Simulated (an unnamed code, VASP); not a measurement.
**Two plane-wave programs on B**

```xyz
2
Lattice="2.0444 0.0000 0.0000 0.0000 2.0444 0.0000 0.0000 0.0000 2.3766" Properties=species:S:1:pos:R:3 pbc="T T T"
B     1.0222    1.0222    1.7737
B     1.0222    1.0222    0.6029
```

Alike in both runs: task relaxation of cell and atoms; functional PBE; k mesh 8 × 8 × 8; occupations gaussian, width 0.1 eV; no spin polarisation.

|  | VASP | unnamed code |
| --- | --- | --- |
| version | VASP 6.6.1 | unnamed code |
| potentials or method | VASP PAW PBE potentials, release 64 (B_h), cutoff 1230 eV | scalar-relativistic, plane waves, PAW |
| valence electrons in the cell | 6 | 6 |

```tsv
	VASP	unnamed code	unnamed code less VASP
gap on the k mesh at the Fermi level, each at its own relaxed structure (eV)	none	none	-
relaxed volume (Å³/atom)	6.70	8.88	+2.178
relaxed length of the cell vector where the two differ most in proportion (Å)	1.921	2.370	+0.4490
```

A gap of «none» marks a metal or a gap that the smearing closes. One of these differences is far larger than is usual between the two programs; its cause wasn't traced.

The k mesh is coarse, so the values compare programs but aren't converged. Noted on VASP's run: the volume moved by over 15 %.

How long it took:

|  | VASP | unnamed code |
| --- | --- | --- |
| wall time | not given | 6.8 s |
| run on | 1 core | 1 thread |
| processor | AMD EPYC 9R45 (Zen 5) | Arm Neoverse V2 |
| launch command | `mpirun -np 1 vasp_std > vasp.out` | `dft run input.yaml --threads 1 --pin off --max-ram 2560MiB --backend cpu --events-out ev --progress --plain --runs-dir out` |

Each run was timed once on a shared host, so it is rough. The unnamed code's time covers its whole relaxation, of 12 steps. The unnamed code was a development build. These times show the scale of the cost.
